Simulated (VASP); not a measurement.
# Br (Fm-3m) in VASP: notebook

The runs below take Br through electric field gradients, with PBE.

Everything below comes from runs of VASP 6.6.1. Logs are shortened: lines on timing, memory, paths and dates and some standing lists are left out, and cuts for length are marked.

**1. The cell of the first run**

Symmetry: Fm-3m, No. 225, cubic system. The conventional cell has a = 4.643 Å, b = 4.643 Å, c = 4.643 Å, α = 90.00°, β = 90.00°, γ = 90.00°. Br (site symmetry m-3m) has 12 Br at 3.28 Å within 4.3 Å.

**2. Electric field gradients, PBE (volume scaled by 0.95)**

The input, INCAR:

```
SYSTEM = Br
ALGO     = Normal         ! electronic algorithm
EDIFF    = 1E-8           ! SCF threshold, eV
ENCUT    = 520            ! plane-wave cutoff, eV
GGA      = PE             ! functional
ISIF     = 2              ! what is computed and relaxed
ISMEAR   = -1             ! smearing method
LASPH    = .TRUE.         ! aspherical terms in the spheres
LCHARG   = .FALSE.        ! write CHGCAR
LEFG     = .TRUE.       
LREAL    = .FALSE.        ! projectors in reciprocal space
LWAVE    = .FALSE.        ! write WAVECAR
NBANDS   = 10             ! bands
NELM     = 60             ! most SCF steps
PREC     = Accurate       ! precision mode
SIGMA    = 0.03           ! smearing width, eV
```

The input, KPOINTS:

```
k-points
0
G
  16 16 16
  0 0 0
```

The input, POSCAR:

```
Br
1.0
    0.0000000000      2.3216249341      2.3216249341
    2.3216249341      0.0000000000      2.3216249341
    2.3216249341      2.3216249341      0.0000000000
Br
1
Direct
    0.0000000000      0.0000000000      0.0000000000
```

Potentials or basis: VASP PAW PBE potentials, release 64 (Br).

Run with:

```console
$ cat potpaw_PBE.64/Br/POTCAR > POTCAR
$ mpirun -np 1 vasp_std > vasp.out
```

OUTCAR:

```text
SYSTEM = Br
   EDIFF = 1E-8
   ENCUT = 520
   GGA = PE
   ISIF = 2
   ISMEAR = -1
   LASPH = .TRUE.
   LREAL = .FALSE.
   NELM = 60
   PREC = Accurate

 ion  position               nearest neighbor table
   1  0.000  0.000  0.000-

  LATTYP: Found a face centered cubic cell.
 ALAT       =     4.6432498682

  Lattice vectors:

 A1 = (   0.0000000000,   2.3216249341,   2.3216249341)
 A2 = (   2.3216249341,   0.0000000000,   2.3216249341)
 A3 = (   2.3216249341,   2.3216249341,   0.0000000000)

Analysis of symmetry for initial positions (statically):
=====================================================================
 Subroutine PRICEL returns:
 Original cell was already a primitive cell.

 Routine SETGRP: Setting up the symmetry group for a
 face centered cubic supercell.

 Subroutine GETGRP returns: Found 48 space group operations
 (whereof 48 operations were pure point group operations)
 out of a pool of 48 trial point group operations.

The static configuration has the point symmetry O_h .

Analysis of symmetry for dynamics (positions and initial velocities):
=====================================================================
 Subroutine PRICEL returns:
 Original cell was already a primitive cell.

 Routine SETGRP: Setting up the symmetry group for a
 face centered cubic supercell.

 Subroutine GETGRP returns: Found 48 space group operations
 (whereof 48 operations were pure point group operations)
 out of a pool of 48 trial point group operations.

The dynamic configuration has the point symmetry O_h .

 Subroutine INISYM returns: Found 48 space group operations
 (whereof 48 operations are pure point group operations),
 and found     1 'primitive' translations

----------------------------------------------------------------------------------------

                                     Primitive cell

  volume of cell :      25.0268

  direct lattice vectors                    reciprocal lattice vectors
     0.000000000  2.321624934  2.321624934    -0.215366398  0.215366398  0.215366398
     2.321624934  0.000000000  2.321624934     0.215366398 -0.215366398  0.215366398
     2.321624934  2.321624934  0.000000000     0.215366398  0.215366398 -0.215366398

  length of vectors
     3.283273469  3.283273469  3.283273469     0.373025544  0.373025544  0.373025544

  position of ions in fractional coordinates (direct lattice)
     0.000000000  0.000000000  0.000000000

  ion indices of the primitive-cell ions
   primitive index   ion index
                 1           1

----------------------------------------------------------------------------------------

 KPOINTS: k-points

Automatic generation of k-mesh.
 Grid dimensions read from file:
 generate k-points for:   16   16   16

 Generating k-lattice:

  Cartesian coordinates                     Fractional coordinates (reciprocal lattice)
    -0.013460400  0.013460400  0.013460400     0.062500000  0.000000000  0.000000000
     0.013460400 -0.013460400  0.013460400     0.000000000  0.062500000  0.000000000
     0.013460400  0.013460400 -0.013460400     0.000000000  0.000000000  0.062500000

  Length of vectors
     0.023314096  0.023314096  0.023314096

  Shift w.r.t. Gamma in fractional coordinates (k-lattice)
     0.000000000  0.000000000  0.000000000

 Subroutine IBZKPT returns following result:
 ===========================================

 Found    145 irreducible k-points:

 Following reciprocal coordinates:
            Coordinates               Weight
  0.000000  0.000000  0.000000      1.000000
  0.062500  0.000000  0.000000      8.000000
  0.125000  0.000000  0.000000      8.000000
  0.187500  0.000000  0.000000      8.000000
  0.250000  0.000000  0.000000      8.000000
  0.312500  0.000000  0.000000      8.000000
[... 16 lines left out ...]
 -0.125000  0.062500  0.000000     24.000000
 -0.062500  0.062500  0.000000     12.000000
 [... further k-points ...]
   k-points           NKPTS =    145   k-points in BZ     NKDIM =    145   number of bands    NBANDS=     10
   number of dos      NEDOS =    301   number of ions     NIONS =      1
   total plane-waves  NPLWV =  13824
   dimension x,y,z NGX =    24 NGY =   24 NGZ =   24
   dimension x,y,z NGXF=    48 NGYF=   48 NGZF=   48
   ions per type =               1
   NGX,Y,Z   is equivalent  to a cutoff of  12.15, 12.15, 12.15 a.u.
   NGXF,Y,Z  is equivalent  to a cutoff of  24.30, 24.30, 24.30 a.u.
 SYSTEM =  Br
   PREC   = accura    normal or accurate (medium, high low for compatibility)
   ISTART =      0    job   : 0-new  1-cont  2-samecut
   ICHARG =      2    charge: 1-file 2-atom 10-const
   ISPIN  =      1    spin polarized calculation?
   LNONCOLLINEAR =      F non collinear calculations
   LSORBIT =      F    spin-orbit coupling
   LASPH  =      T    aspherical Exc in radial PAW
   ENCUT  =  520.0 eV  38.22 Ry    6.18 a.u.   6.10  6.10  6.10*2*pi/ulx,y,z
   NELM   =     60;   NELMIN=  2; NELMDL= -5     # of ELM steps
   EDIFF  = 0.1E-07   stopping-criterion for ELM
   LREAL  =      F    real-space projection
   EDIFFG = 0.1E-06   stopping-criterion for IOM
   NSW    =      0    number of steps for IOM
   IBRION =     -1    ionic relax: 0-MD 1-quasi-New 2-CG
   NFREE  =      0    steps in history (QN), initial steepest desc. (CG)
   ISIF   =      2    stress and relaxation
   ISYM   =      2    0-nonsym 1-usesym 2-fastsym
   POTIM  = 0.5000    time-step for ionic-motion
   TEBEG  =    0.0;   TEEND  =   0.0 temperature during run
   PSTRESS=    0.0 pullay stress
   NELECT =       7.0000    total number of electrons
   NUPDOWN=      -1.0000    fix difference up-down
   EMIN   =  10.00;   EMAX   =-10.00  energy-range for DOS
   EFERMI =   0.00;   METHOD = LEGACY
   ISMEAR =    -1;   SIGMA  =   0.03  broadening in eV -4-tet -1-fermi 0-gaus
   EFERMI_NEDOS =   21; number of points for ismear=-14 and -15
   IALGO  =     38    algorithm
   IMIX   =      4    mixing-type and parameters
     AMIX     =   0.40;   BMIX     =  1.00
     AMIX_MAG =   1.60;   BMIX_MAG =  1.00
  volume/ion in A,a.u.               =      25.03       168.89
  Fermi-wavevector in a.u.,A,eV,Ry     =   1.070628  2.023194 15.595614  1.146245
  Thomas-Fermi vector in A             =   2.206344
   LORBIT       =      0    0 simple, 1 ext, 2 COOP (PROOUT), +10 PAW based schemes
   GGA     = PE    functional components
   LHFCALC =     F    Hartree Fock is set to
   AEXX    =    0.0000 exact exchange contribution
   IVDW    =     0    specifies the selected vdW correction
   LEPSILON=     F    determine dielectric tensor
   LRPA    =     F    only Hartree local field effects (RPA)
 non-spin polarized calculation
  energy-cutoff  :      520.00
  volume of cell :       25.03
 maximum number of plane-waves:       692
   NGX = 13   NGY = 13   NGZ = 13

 number of electron       6.9999998 magnetization

 Free energy of the ion-electron system (eV)
  ---------------------------------------------------
  ext. energy  EPLUGINS =         0.00000000
  ---------------------------------------------------
  free energy    TOTEN  =        -0.97403235 eV

  energy without entropy =       -0.96885844  energy(sigma->0) =       -0.97144540

 E-fermi :   2.0930     XC(G=0):  -9.5597

 val. band max:        2.0911244955   @ k =   0.3750   0.1250   0.0000
 cond. band min:       2.0997892060   @ k =  -0.3750   0.0625   0.0000
 fundamental gap:      0.0086647105
 Fermi energy:         2.0929888071

 k-point     1 :       0.0000    0.0000    0.0000
  band No.  band energies     occupation
      1     -13.5061      2.00000
      2       3.0514      0.00000
      3       3.0514      0.00000
      4       3.0514      0.00000
      5      10.3957      0.00000
      6      14.6543      0.00000
      7      14.6543      0.00000
      8      14.6543      0.00000
      9      18.8317      0.00000
     10      19.0300      0.00000

 k-point     2 :       0.0625    0.0000    0.0000
  band No.  band energies     occupation
      1     -13.4596      2.00000
      2       2.7241      0.00000
      3       3.0204      0.00000
      4       3.0204      0.00000
      5      10.6733      0.00000
      6      14.3967      0.00000
      7      14.7543      0.00000
      8      14.7543      0.00000
      9      18.7189      0.00000
     10      18.7189      0.00000
[... 274 lines left out ...]
 k-point    24 :      -0.0625    0.0625    0.0000
  band No.  band energies     occupation
      1     -13.3831      2.00000
      2       2.3107      0.00141
      3       2.8334      0.00000
      4       3.0309      0.00000
      5      11.0707      0.00000
      6      14.0217      0.00000
      7      14.8499      0.00000
      8      15.0458      0.00000
      9      17.9639      0.00000
     10      18.7070      0.00000

 [... further k-points ...]
[... 5 lines left out ...]
  --------------------------------------------------------------------------------------
  -------------------------------------------------------------------------------------
  Total        0.2556866      0.2556866      0.2556866     -0.0000000      0.0000000      0.0000000
  in kB       16.3686342     16.3686342     16.3686342     -0.0000000      0.0000000      0.0000000
  external PRESSURE =      16.3686342 kB  Pullay stress =       0.0000000 kB

 VOLUME and BASIS-vectors are now :
 -----------------------------------------------------------------------------
  energy-cutoff  :      520.00
  volume of cell :       25.03
      direct lattice vectors                 reciprocal lattice vectors
     0.000000000  2.321624934  2.321624934    -0.215366398  0.215366398  0.215366398
     2.321624934  0.000000000  2.321624934     0.215366398 -0.215366398  0.215366398
     2.321624934  2.321624934  0.000000000     0.215366398  0.215366398 -0.215366398

 POSITION                                       TOTAL-FORCE (eV/Angst)
 -----------------------------------------------------------------------------------
      0.00000      0.00000      0.00000         0.000000      0.000000      0.000000
 -----------------------------------------------------------------------------------
    total drift:                                0.000000      0.000000      0.000000

  FREE ENERGIE OF THE ION-ELECTRON SYSTEM (eV)
  ---------------------------------------------------
  free  energy   TOTEN  =        -0.9740323511 eV

  energy  without entropy=       -0.9688584429  energy(sigma->0) =       -0.97144540

 Electric field gradients (V/A^2)
---------------------------------------------------------------------
 ion       V_xx      V_yy      V_zz      V_xy      V_xz      V_yz
---------------------------------------------------------------------
   1      -0.000     0.000     0.000    -0.000    -0.000    -0.000
---------------------------------------------------------------------

 Electric field gradients after diagonalization (V/A^2)
 (convention: |V_zz| > |V_xx| > |V_yy|)
----------------------------------------------------------------------
 ion       V_xx      V_yy      V_zz     asymmetry (V_yy - V_xx)/ V_zz
----------------------------------------------------------------------
   1       0.000     0.000    -0.001       0.000
----------------------------------------------------------------------

           NMR quadrupolar parameters

 Cq : quadrupolar parameter    Cq=e*Q*V_zz/h
 eta: asymmetry parameters     (V_yy - V_xx)/ V_zz
 Q  : nuclear electric quadrupole moment in mb (millibarn)
----------------------------------------------------------------------
 ion       Cq(MHz)       eta       Q (mb)
----------------------------------------------------------------------
   1      -0.000       0.000       1.000
----------------------------------------------------------------------
```

Wall time 11 s (1 thread of Intel Xeon Platinum 8488C (Sapphire Rapids), shared host); peak memory 0.15 GiB.

Results:

* Free energy: -0.9740 eV
* Pressure: 1.6 GPa

Caveat: without QUAD_EFG the Cq values of the log hold for a quadrupole moment of 1 mb, not for the nuclei; an odd number of electrons without spin polarisation forces a metal; a magnetic or distorted state may lie lower.

**3. Electric field gradients, PBE (volume scaled by 0.95)**

The input, INCAR:

```
PREC     = Accurate       # precision mode
ENCUT    = 520            # plane-wave cutoff, eV
EDIFF    = 1E-8           # SCF threshold, eV
ISMEAR   = -1             # smearing method
SIGMA    = 0.03           # smearing width, eV
LREAL    = False          # projectors in reciprocal space
LASPH    = True           # aspherical terms in the spheres
NELM     = 100            # most SCF steps
ALGO     = Normal         # electronic algorithm
ISIF     = 2              # what is computed and relaxed
LWAVE    = False          # write WAVECAR
LCHARG   = False          # write CHGCAR
GGA      = PE             # functional
LEFG     = True         
NBANDS   = 10             # bands
```

The input, KPOINTS:

```
regular mesh
0
Gamma
  16 16 16
```

POSCAR is that of step 2.

Potentials or basis: VASP PAW PBE potentials, release 64 (Br).

Run with:

```console
$ cat potpaw_PBE.64/Br/POTCAR > POTCAR
$ mpirun -np 1 vasp_std > vasp.out
```

OUTCAR:

```text
PREC = Accurate
   ENCUT = 520
   EDIFF = 1E-8
   ISMEAR = -1
   LREAL = False
   LASPH = True
   NELM = 100
   ISIF = 2
   GGA = PE

 ion  position               nearest neighbor table
   1  0.000  0.000  0.000-

  LATTYP: Found a face centered cubic cell.
 ALAT       =     4.6432498682

  Lattice vectors:

 A1 = (   0.0000000000,   2.3216249341,   2.3216249341)
 A2 = (   2.3216249341,   0.0000000000,   2.3216249341)
[... 517 lines left out ...]
    total drift:                                0.000000      0.000000      0.000000

  FREE ENERGIE OF THE ION-ELECTRON SYSTEM (eV)
  ---------------------------------------------------
  free  energy   TOTEN  =        -0.9740323511 eV

  energy  without entropy=       -0.9688584429  energy(sigma->0) =       -0.97144540

 Electric field gradients (V/A^2)
---------------------------------------------------------------------
 ion       V_xx      V_yy      V_zz      V_xy      V_xz      V_yz
---------------------------------------------------------------------
   1      -0.000     0.000     0.000    -0.000    -0.000    -0.000
---------------------------------------------------------------------

 Electric field gradients after diagonalization (V/A^2)
 (convention: |V_zz| > |V_xx| > |V_yy|)
----------------------------------------------------------------------
 ion       V_xx      V_yy      V_zz     asymmetry (V_yy - V_xx)/ V_zz
----------------------------------------------------------------------
   1       0.000     0.000    -0.001       0.000
----------------------------------------------------------------------

           NMR quadrupolar parameters

 Cq : quadrupolar parameter    Cq=e*Q*V_zz/h
 eta: asymmetry parameters     (V_yy - V_xx)/ V_zz
 Q  : nuclear electric quadrupole moment in mb (millibarn)
----------------------------------------------------------------------
 ion       Cq(MHz)       eta       Q (mb)
----------------------------------------------------------------------
   1      -0.000       0.000       1.000
----------------------------------------------------------------------
```

stdout:

```text
POSCAR found type information on POSCAR Br
 POSCAR found :  1 types and       1 ions
 scaLAPACK will be used
 LDA part: xc-table for (Slater+PW92), standard interpolation
 POSCAR, INCAR and KPOINTS ok, starting setup
 FFT: planning ... GRIDC
 FFT: planning ... GRID_SOFT
 FFT: planning ... GRID
 WAVECAR not read
 entering main loop
ion   1
```

Run time: 12 s. Hardware: 1 thread of Intel Xeon Platinum 8488C (Sapphire Rapids), shared host; peak memory 0.15 GiB.

What came out:

* Free energy: -0.9740 eV
* Pressure: 1.6 GPa

Levels at points of the mesh, in eV from the Fermi level:
| k point | band 2 | band 3 | band 4 | band 5 | band 6 | band 7 |
| --- | --- | --- | --- | --- | --- | --- |
| (0.00, 0.00, 0.00) | 0.96 | 0.96 | 0.96 | 8.30 | 12.56 | 12.56 |
| (0.50, 0.00, 0.00) | -4.88 | 0.26 | 0.26 | 8.38 | 11.90 | 11.90 |
| (0.50, 0.50, 0.00) | -4.35 | -1.16 | -1.16 | 6.47 | 7.66 | 19.23 |

Caveat: without QUAD_EFG the Cq values of the log hold for a quadrupole moment of 1 mb, not for the nuclei; an odd number of electrons without spin polarisation forces a metal; a magnetic or distorted state may lie lower.

(Continued in part 2 of 2.)
